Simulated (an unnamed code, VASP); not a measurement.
One calculation of Na, two programs

The input INCAR:

```
  PREC = Accurate
  ENCUT = 520
  EDIFF = 1E-6
  ISMEAR = 0
  SIGMA = 0.15
  LREAL = False
  LASPH = True
  NELM = 100
  ALGO = Fast
  ISIF = 2
  LWAVE = False
  LCHARG = True
  LELF = True
  LVHAR = True
  NBANDS = 14
```

Contents of KPOINTS:

```
Automatic mesh
0
Gamma
  15 15 8
```

File POSCAR:

```
Na
1.0
    3.6209798977      0.0000000000      0.0000000000
   -1.8104899489      3.1358605780      0.0000000000
    0.0000000000      0.0000000000      5.8981745703
Na
2
Direct
    0.2044455700      0.6666666667      0.2253652595
    0.7955544300      0.3333333333      0.7746347405
```

Input for the unnamed code:

```yaml
crystal:
  lattice:
    - [3.6209798977, 0.0, 0.0]
    - [-1.8104899489, 3.135860578, 0.0]
    - [0.0, 0.0, 5.8981745703]
  atoms:
    - { symbol: Na, position: [0.20444557, 0.6666666667, 0.2253652595] }
    - { symbol: Na, position: [0.79555443, 0.3333333333, 0.7746347405] }
basis:
  ecutwfc: 520.0
kpoints:
  mp_grid: { grid: [15, 15, 8] }
hamiltonian:
  xc: lda
  pseudopotentials: { kind: paw }
scf:
  occupations: { method: gaussian, width: 0.15 }
output:
  forces: true
  stress: true
  eigenvalues: true
```

Change from the starting cell: mode 4 frozen in at -0.467 Å and mode 6 at -0.145 Å (largest displacements).

Alike in both runs: task single point; functional LDA; k mesh 15 × 15 × 8; occupations gaussian, width 0.15 eV; no spin polarisation.

|  | VASP | unnamed code |
| --- | --- | --- |
| version | VASP 6.6.1 | unnamed code |
| potentials or method | VASP PAW LDA potentials, release 64 (Na_pv) | scalar-relativistic, plane waves, PAW |
| plane-wave cutoff (eV) | 520 | 520 |
| valence electrons in the cell | 14 | 18 |

```csv
,VASP,unnamed code,unnamed code less VASP
gap on the k mesh at the Fermi level (eV),none,none,-
pressure (GPa),0.4,0.3,-0.10
"traceless stress, the component that is largest in VASP (GPa)",0.79,0.78,-0.004
rms of the force components (eV/Å),0.193,0.193,-0.0004
```

LDA's correlation is that of Perdew and Zunger in VASP and of Perdew and Wang (1992) in the unnamed code. Atom by atom the forces differ by 0.000 eV/Å (rms over components). A gap of «none» marks a metal or a gap that the smearing closes. VASP's potentials hold 14 valence electrons a cell and the unnamed code's 18, so a difference there can come from the potentials and not from the codes.

Cost of the runs:

|  | unnamed code | VASP |
| --- | --- | --- |
| wall time | 69 s | not given |
| run on | 1 thread | 1 core |
| processor | Arm Neoverse N1 | Intel Xeon 6975P-C (Granite Rapids) |
| launch command | `dft run input.yaml --threads 1 --pin off --max-ram 2048MiB --backend cpu --events-out ev --progress --plain --runs-dir out` | `mpirun -np 1 vasp_std > vasp.out` |

Each time is that of a single run on a shared host, so it is rough. A run may also have computed things that aren't shown. The unnamed code was a development build.
